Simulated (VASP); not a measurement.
# H3C2N in VASP: a series of runs, part 3 of 3

VASP 6.6.1.

### 6 Single point, PBE+D3(BJ)

INCAR reads:

```
SYSTEM = H3C2N
PREC = Accurate
ENCUT = 520
EDIFF = 1E-6
ISMEAR = -1
SIGMA = 0.05
LREAL = Auto
LASPH = .True.
NELM = 100
ALGO = Normal
ISIF = 2
LWAVE = .False.
LCHARG = .False.
GGA = PE
IVDW = 12
NBANDS = 72
```

KPOINTS reads:

```
Automatic mesh
0
Gamma
  1 1 1
  0 0 0
```

POSCAR reads:

```
H3C2N
1.0
    8.0517480000      0.0000000000      0.0000000000
    0.0000000000      8.0517480000      0.0000000000
    0.0000000000      0.0000000000      8.0517480000
C N H
12 6 18
Direct
    0.6954390525      0.4642966968      0.2515230233
    0.5738008691      0.4567207021      0.1219486750
    0.1863322101      0.6867452881      0.8794860445
    0.1526997616      0.7060081860      1.0542058693
    0.3359767345      0.0796597211      0.1312634226
    0.5162357292      0.0517899964      0.1508243924
    0.7411061548      0.2316515619      0.8209894299
    0.9006864100      0.2722762809      0.7371939609
    0.8188532478      0.8528582862      0.6837024706
    0.7652872395      0.7312573618      0.7940635996
    0.3232589992      0.6264229829      0.4415190341
    0.3942746345      0.7996151891      0.4399914155
    0.4795728828      0.4150527314      0.0228025020
    0.1062129615      0.7277798560      1.1871956251
    0.6657063783      0.0366007481      0.1556556415
    1.0246967491      0.3325116484      0.6957495441
    0.7479618090      0.6368306609      0.9028598511
    0.4303164977      0.9428511672      0.4708542791
    0.6378242339      0.5152297364      0.3702922645
    0.7501476698      0.3361506098      0.2796784003
    0.8064211647      0.5507127148      0.2247959077
    0.0667060122      0.6725868718      0.8280189594
    0.2369795975      0.8057380832      0.8426990015
    0.2666129144      0.5750304158      0.8517280968
    0.2835036566     -0.0234359048      0.0570310944
    0.2720278876      0.0354829784      0.2470643642
    0.3318161473      0.2107244290      0.0992331106
    0.7602572758      0.1241717947      0.9245321637
    0.7061075434      0.3353184923      0.8985129689
    0.6591239567      0.1697147005      0.7305866999
    0.8463876415      0.7756328191      0.5654175963
    0.7281897049      0.9478562916      0.6309685797
    0.9240477968      0.9291646982      0.7241036356
    0.1809420762      0.6121900487      0.4374578042
    0.3407458852      0.5410998953      0.3293943129
    0.3897041984      0.5791661637      0.5516441896
```

Potentials or basis: VASP PAW PBE potentials, release 64 (C, N, H).

The run is started by

```
$ cat potpaw_PBE.64/C/POTCAR potpaw_PBE.64/N/POTCAR potpaw_PBE.64/H/POTCAR > POTCAR
$ mpirun -np 1 vasp_gam > vasp.out
```

OUTCAR:

```text
SYSTEM = H3C2N
   PREC = Accurate
   ENCUT = 520
   EDIFF = 1E-6
   ISMEAR = -1
   LREAL = Auto
   LASPH = .True.
   NELM = 100
   ISIF = 2
   GGA = PE
   IVDW = 12
 IVDW          = 12

 ion  position               nearest neighbor table
   1  0.695  0.464  0.252-  19 1.14  20 1.14  21 1.15   2 1.43
   2  0.574  0.457  0.122-  13 1.15   1 1.43
   3  0.186  0.687  0.879-  22 1.05  23 1.08  24 1.13   4 1.44
   4  0.153  0.706  0.054-  14 1.15   3 1.44
   5  0.336  0.080  0.131-  27 1.09  25 1.11  26 1.12   6 1.48
   6  0.516  0.052  0.151-  15 1.21   5 1.48
   7  0.741  0.232  0.821-  29 1.08  30 1.10  28 1.21   8 1.49
   8  0.901  0.272  0.737-  16 1.16   7 1.49
   9  0.819  0.853  0.684-  33 1.10  32 1.14  31 1.16  10 1.39
  10  0.765  0.731  0.794-  17 1.17   9 1.39
  11  0.323  0.626  0.442-  36 1.10  35 1.14  34 1.15  12 1.51
  12  0.394  0.800  0.440-  18 1.21  11 1.51
  13  0.480  0.415  0.023-   2 1.15
  14  0.106  0.728  0.187-   4 1.15
  15  0.666  0.037  0.156-   6 1.21
  16  0.025  0.333  0.696-   8 1.16
  17  0.748  0.637  0.903-  10 1.17
[... 17 lines left out ...]
  35  0.341  0.541  0.329-  11 1.14
  36  0.390  0.579  0.552-  11 1.10

  LATTYP: Found a simple cubic cell.
 ALAT       =     8.0517480000

  Lattice vectors:

 A1 = (   8.0517480000,   0.0000000000,   0.0000000000)
 A2 = (   0.0000000000,   8.0517480000,   0.0000000000)
 A3 = (   0.0000000000,   0.0000000000,   8.0517480000)

Analysis of symmetry for initial positions (statically):
=====================================================================
 Subroutine PRICEL returns:
 Original cell was already a primitive cell.

 Routine SETGRP: Setting up the symmetry group for a
 simple cubic supercell.

 Subroutine GETGRP returns: Found  1 space group operations
 (whereof  1 operations were pure point group operations)
 out of a pool of 48 trial point group operations.

The static configuration has the point symmetry C_1 .

Analysis of symmetry for dynamics (positions and initial velocities):
=====================================================================
 Subroutine PRICEL returns:
 Original cell was already a primitive cell.

 Routine SETGRP: Setting up the symmetry group for a
 simple cubic supercell.

 Subroutine GETGRP returns: Found  1 space group operations
 (whereof  1 operations were pure point group operations)
 out of a pool of 48 trial point group operations.

The dynamic configuration has the point symmetry C_1 .

 Subroutine INISYM returns: Found  1 space group operations
 (whereof  1 operations are pure point group operations),
 and found     1 'primitive' translations

----------------------------------------------------------------------------------------

                                     Primitive cell

  volume of cell :     522.0000

  direct lattice vectors                    reciprocal lattice vectors
     8.051748000  0.000000000  0.000000000     0.124196634  0.000000000  0.000000000
     0.000000000  8.051748000  0.000000000     0.000000000  0.124196634  0.000000000
     0.000000000  0.000000000  8.051748000     0.000000000  0.000000000  0.124196634

  length of vectors
     8.051748000  8.051748000  8.051748000     0.124196634  0.124196634  0.124196634

  position of ions in fractional coordinates (direct lattice)
     0.695439052  0.464296697  0.251523023
[... 100 lines left out ...]

 Following reciprocal coordinates:
            Coordinates               Weight
  0.000000  0.000000  0.000000      1.000000
   k-points           NKPTS =      1   k-points in BZ     NKDIM =      1   number of bands    NBANDS=     72
   number of dos      NEDOS =    301   number of ions     NIONS =     36
   total plane-waves  NPLWV = 216000
   dimension x,y,z NGX =    60 NGY =   60 NGZ =   60
   dimension x,y,z NGXF=   120 NGYF=  120 NGZF=  120
   ions per type =              12   6  18
   NGX,Y,Z   is equivalent  to a cutoff of  12.39, 12.39, 12.39 a.u.
   NGXF,Y,Z  is equivalent  to a cutoff of  24.78, 24.78, 24.78 a.u.
 SYSTEM =  H3C2N
   PREC   = accura    normal or accurate (medium, high low for compatibility)
   ISTART =      0    job   : 0-new  1-cont  2-samecut
   ICHARG =      2    charge: 1-file 2-atom 10-const
   ISPIN  =      1    spin polarized calculation?
   LNONCOLLINEAR =      F non collinear calculations
   LSORBIT =      F    spin-orbit coupling
   LASPH  =      T    aspherical Exc in radial PAW
   ENCUT  =  520.0 eV  38.22 Ry    6.18 a.u.  14.97 14.97 14.97*2*pi/ulx,y,z
   NELM   =    100;   NELMIN=  2; NELMDL= -5     # of ELM steps
   EDIFF  = 0.1E-05   stopping-criterion for ELM
   LREAL  =      T    real-space projection
   EDIFFG = 0.1E-04   stopping-criterion for IOM
   NSW    =      0    number of steps for IOM
   IBRION =     -1    ionic relax: 0-MD 1-quasi-New 2-CG
   NFREE  =      0    steps in history (QN), initial steepest desc. (CG)
   ISIF   =      2    stress and relaxation
   ISYM   =      2    0-nonsym 1-usesym 2-fastsym
   POTIM  = 0.5000    time-step for ionic-motion
   TEBEG  =    0.0;   TEEND  =   0.0 temperature during run
   PSTRESS=    0.0 pullay stress
   NELECT =      96.0000    total number of electrons
   NUPDOWN=      -1.0000    fix difference up-down
   EMIN   =  10.00;   EMAX   =-10.00  energy-range for DOS
   EFERMI =   0.00;   METHOD = LEGACY
   ISMEAR =    -1;   SIGMA  =   0.05  broadening in eV -4-tet -1-fermi 0-gaus
   EFERMI_NEDOS =   21; number of points for ismear=-14 and -15
   IALGO  =     38    algorithm
   IMIX   =      4    mixing-type and parameters
     AMIX     =   0.40;   BMIX     =  1.00
     AMIX_MAG =   1.60;   BMIX_MAG =  1.00
  volume/ion in A,a.u.               =      14.50        97.85
  Fermi-wavevector in a.u.,A,eV,Ry     =   0.930983  1.759303 11.792568  0.866729
  Thomas-Fermi vector in A             =   2.057429
   LORBIT       =      0    0 simple, 1 ext, 2 COOP (PROOUT), +10 PAW based schemes
   GGA     = PE    functional components
   LHFCALC =     F    Hartree Fock is set to
   AEXX    =    0.0000 exact exchange contribution
   IVDW    =    12    specifies the selected vdW correction
   LEPSILON=     F    determine dielectric tensor
   LRPA    =     F    only Hartree local field effects (RPA)
 non-spin polarized calculation
  energy-cutoff  :      520.00
  volume of cell :      522.00
 maximum number of plane-waves:      6999
 NGX is ok and might be reduce to    60

 number of electron      95.9999999 magnetization

 Free energy of the ion-electron system (eV)
  ---------------------------------------------------
  ext. energy  EPLUGINS =         0.00000000
  ---------------------------------------------------
  free energy    TOTEN  =      -218.24855392 eV

  energy without entropy =     -218.24855392  energy(sigma->0) =     -218.24855392

 E-fermi :  -2.7595     XC(G=0):  -6.1946

 val. band max:       -4.0140359284   @ k =   0.0000   0.0000   0.0000
 cond. band min:       1.3469963899   @ k =   0.0000   0.0000   0.0000
 fundamental gap:      5.3610323183
 Fermi energy:        -2.7595336746

 k-point     1 :       0.0000    0.0000    0.0000
  band No.  band energies     occupation
      1     -19.9592      2.00000
      2     -19.8993      2.00000
      3     -19.7409      2.00000
      4     -19.3903      2.00000
      5     -19.2603      2.00000
      6     -18.8455      2.00000
[... 52 lines left out ...]
     59       2.7827      0.00000
     60       2.9644      0.00000
 [bands above 60 left out]

------------------------ aborting loop because EDIFF is reached ----------------------------------------

 Edisp (eV)   -1.65672

 E8    (eV) :    -0.4025

  FORCE on cell =-STRESS in cart. coord.  units (eV):
  Direction    XX          YY          ZZ          XY          YZ          ZX
  --------------------------------------------------------------------------------------
  -------------------------------------------------------------------------------------
  Total      -6.14890   -11.27818     3.83889    -2.01862    -3.27377    -1.66988
  in kB     -18.87284   -34.61617    11.78271    -6.19575   -10.04820    -5.12538
  external pressure =      -13.90 kB  Pullay stress =        0.00 kB

 VOLUME and BASIS-vectors are now :
 -----------------------------------------------------------------------------
  energy-cutoff  :      520.00
  volume of cell :      522.00
      direct lattice vectors                 reciprocal lattice vectors
     8.051748000  0.000000000  0.000000000     0.124196634  0.000000000  0.000000000
     0.000000000  8.051748000  0.000000000     0.000000000  0.124196634  0.000000000
     0.000000000  0.000000000  8.051748000     0.000000000  0.000000000  0.124196634

 POSITION                                       TOTAL-FORCE (eV/Angst)
 -----------------------------------------------------------------------------------
      5.59950      3.73840      2.02520         1.720776      0.738430      1.650937
      4.62010      3.67740      0.98190         1.171254     -0.330511      1.314200
      1.50030      5.52950      7.08140         1.324080     -0.678066      0.791232
      1.22950      5.68460      0.43645         0.282303     -0.628614     -1.544972
      2.70520      0.64140      1.05690         0.911520     -1.848245      1.324498
      4.15660      0.41700      1.21440         3.611290     -0.670358     -0.039878
[... 28 lines left out ...]
      2.74360      4.35680      2.65220         0.813124      1.137542      0.836128
      3.13780      4.66330      4.44170        -0.631793     -0.693125     -0.078358
 -----------------------------------------------------------------------------------
    total drift:                               -0.023291      0.017292     -0.015882

  FREE ENERGIE OF THE ION-ELECTRON SYSTEM (eV)
  ---------------------------------------------------
  free  energy   TOTEN  =      -219.9052706442 eV

  energy  without entropy=     -219.9052706442  energy(sigma->0) =     -219.90527064
```

Run time: 1.7 min. Hardware: 1 thread of Intel Xeon Platinum 8259CL at 2.50GHz (Skylake/Cascade Lake), shared host; peak memory 0.47 GiB.

Results:

```
Free energy                : -219.9053 eV
Pressure                   : -1.4 GPa
Largest force              : 4.737 eV/Å
Band gap on the k mesh     : 5.36 eV
Dispersion energy per atom : -0.046 eV
```

Forces in eV/Å, atoms in the order of the input:
```
C    1.721  0.738  1.651
C    1.171 -0.331  1.314
C    1.324 -0.678  0.791
C    0.282 -0.629 -1.545
C    0.912 -1.848  1.324
C    3.611 -0.670 -0.040
C    2.130 -2.945  0.715
C   -1.678 -0.018  1.526
C   -0.208  0.959 -4.015
C   -0.355 -0.532  2.327
C   -0.102 -0.176 -0.752
C   -0.591  2.972  0.796
N   -1.642  0.141 -1.094
N   -0.732  0.361  1.917
N   -4.320  0.410 -0.053
N    0.940  0.146 -0.721
N   -0.032  0.116 -0.579
N   -0.756 -4.612 -0.775
H    0.410 -0.537 -0.932
H   -0.724  1.020 -0.378
H   -1.266 -0.799 -0.089
H   -1.153 -0.372 -0.991
H    0.535  0.209 -0.689
H   -0.473  0.967  0.217
H    0.233  0.934 -0.925
H    0.469  1.186 -0.090
H   -1.012  0.059 -0.446
H    0.065  1.636 -1.691
H   -0.642  0.474 -0.594
H   -0.527  0.838  0.295
H    0.362  1.123  0.934
H    0.153 -1.097  0.780
H    0.275 -0.435  0.121
H    1.438  0.943  0.931
H    0.813  1.138  0.836
H   -0.632 -0.693 -0.078
```

Caveat: the k points lie up to 0.78 Å⁻¹ apart; the atoms stand as in a frame of molecular dynamics.

### 7 Overview

| cell | gap on the mesh (eV) | pressure (GPa) | largest force (eV/Å) |
| --- | --- | --- | --- |
| as given, atomic positions A | 5.65 | 0.5 | 5.00 |
| as given, atomic positions B | 5.48 | -0.6 | 7.56 |
| as given, atomic positions C | 5.67 | -1.3 | 4.00 |
| as given, atomic positions D | 5.49 | -0.7 | 6.38 |
| as given, atomic positions E | 5.36 | -1.4 | 4.74 |

Alike in all rows: task single point; level PBE+D3(BJ); potentials or basis VASP PAW PBE potentials, release 64 (C, N, H); no spin polarisation; k mesh 1 × 1 × 1; cutoff (eV) 520; smearing fermi-dirac 0.05 eV.

Caveats: all runs use coarse meshes; the atoms stand as in a frame of molecular dynamics (at least some runs).

Total energies depend on the potentials used, so only differences within one code and one set of settings carry meaning.
